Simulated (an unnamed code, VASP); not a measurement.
# One calculation of EuIr2Au, two programs

File INCAR:

```
SYSTEM = EuIr2Au
PREC     = Accurate       ! precision mode
ENCUT    = 690            ! plane-wave cutoff, eV
EDIFF    = 1E-6           ! SCF threshold, eV
ISMEAR   = -1             ! smearing method
SIGMA    = 0.1            ! smearing width, eV
LREAL    = .False.        ! projectors in reciprocal space
LASPH    = .True.         ! aspherical terms in the spheres
NELM     = 300            ! most SCF steps
ALGO     = All            ! electronic algorithm
ISIF     = 2              ! what is computed and relaxed
LWAVE    = .False.        ! write WAVECAR
LCHARG   = .False.        ! write CHGCAR
ISPIN    = 2              ! spin polarisation
MAGMOM   = 0 0 1 -1 1 -1 7 -7 ! initial moments
LORBIT   = 11             ! projections on sites
LMAXMIX  = 6              ! l up to which the mixer works
LDAU     = .True.         ! DFT+U
LDAUTYPE = 2            
LDAUL    = -1 2 3         ! shell
LDAUU    = 0 0.83 5.18    ! U, eV
LDAUJ    = 0 0 0        
LDAUPRINT= 1            
GGA      = PE             ! functional
NBANDS   = 60             ! bands
GGA_COMPAT= .False.      
ISEARCH  = 1            
KPAR     = 4
```

The input KPOINTS:

```
Automatic mesh
0
Gamma
  6 6 3
  0 0 0
```

POSCAR

```
EuIr2Au
1.0
    4.0231949700      0.0000000000      0.0000000000
    0.0000000000      4.0231949700      0.0000000000
    0.0000000000      0.0000000000      9.4612198300
Au Ir Eu
2 4 2
Direct
    0.7500000000      0.2500000000      0.0000000000
    0.2500000000      0.7500000000      0.0000000000
    0.2500000000      0.2500000000      0.1694000000
    0.7500000000      0.7500000000      0.8306000000
    0.7500000000      0.2500000000      0.5000000000
    0.2500000000      0.7500000000      0.5000000000
    0.2500000000      0.2500000000      0.7531500000
    0.7500000000      0.7500000000      0.2468500000
```

Input for the unnamed code:

```yaml
crystal:
  lattice:
    - [4.02319497, 0.0, 0.0]
    - [0.0, 4.02319497, 0.0]
    - [0.0, 0.0, 9.46121983]
  atoms:
    - { symbol: Au, position: [0.75, 0.25, 0.0], spin: 0.0 }
    - { symbol: Au, position: [0.25, 0.75, 0.0], spin: 0.0 }
    - { symbol: Ir, position: [0.25, 0.25, 0.1694], spin: 1.0 }
    - { symbol: Ir, position: [0.75, 0.75, 0.8306], spin: -1.0 }
    - { symbol: Eu, position: [0.25, 0.25, 0.75315], spin: 7.0 }
    - { symbol: Eu, position: [0.75, 0.75, 0.24685], spin: -7.0 }
    - { symbol: Ir, position: [0.75, 0.25, 0.5], spin: 1.0 }
    - { symbol: Ir, position: [0.25, 0.75, 0.5], spin: -1.0 }
kpoints:
  mp_grid: { grid: [6, 6, 3], shift: [0, 0, 0] }
magnetization:
  spin_polarized: true
scf:
  occupations: { method: fermi_dirac }
  lower_state_search: "off"
  max_iter: 200
hamiltonian:
  pseudopotentials: { kind: paw }
  xc: pbe
  hubbard:
    projectors: all-electron-ortho-atomic
    sites:
      - { species: Eu, l: f, u_eff: 5.18 }
      - { species: Ir, l: d, u_eff: 0.83 }
basis:
  ecutwfc: 420
  fft_grid_basis: typed
output:
  forces: true
  stress: true
  eigenvalues: true
  bader: true
  populations: true
  elf: true
  write_potential: true
  volumetric_format: npy
  dos:
    e_range: [-12, 8]
    de: 0.05
    projected: { site_lists: { Au: [Au], Eu: [Eu], Ir: [Ir] } }
checkpoint:
  read: saved_state
```

Alike in both runs: task single point; functional PBE; k mesh 6 × 6 × 3; collinear spin; Hubbard terms Eu f U = 5.18 eV, Ir d U = 0.83 eV.

|  | VASP | unnamed code |
| --- | --- | --- |
| version | VASP 6.6.1 | unnamed code |
| potentials or method | VASP PAW PBE potentials, release 64 (Au, Ir, Eu) | PAW plane waves |
| plane-wave cutoff (eV) | 690 | 420 |
| occupations | fermi-dirac, width 0.1 eV | fermi-dirac |
| valence electrons in the cell | 92 | 140 |

VASP gave:

* pressure (GPa): 11.3
* rms of the force components (eV/Å): 1.405
* net moment per atom (μB): 0.00
* size of the moment on the site where the two differ most (μB): 0.03

Question: Which values does the unnamed code return?

Answer: Pressure (GPa): 13.8; rms of the force components (eV/Å): 1.301; net moment per atom (μB): 0.28; size of the moment on the site where the two differ most (μB): 0.93.

The net moments are unlike, so the other rows may belong to different states. Site moments also hang on the region over which each program counts them. The programs project onto different local orbitals, so the same U acts differently, and such runs can settle in different states. VASP's potentials hold 92 valence electrons a cell and the unnamed code's 140, so a difference there can come from the potentials and not from the codes. The unnamed code's warnings: filled band counts differ across k points, seeded moment not kept.

Neither program's run includes spin-orbit coupling.
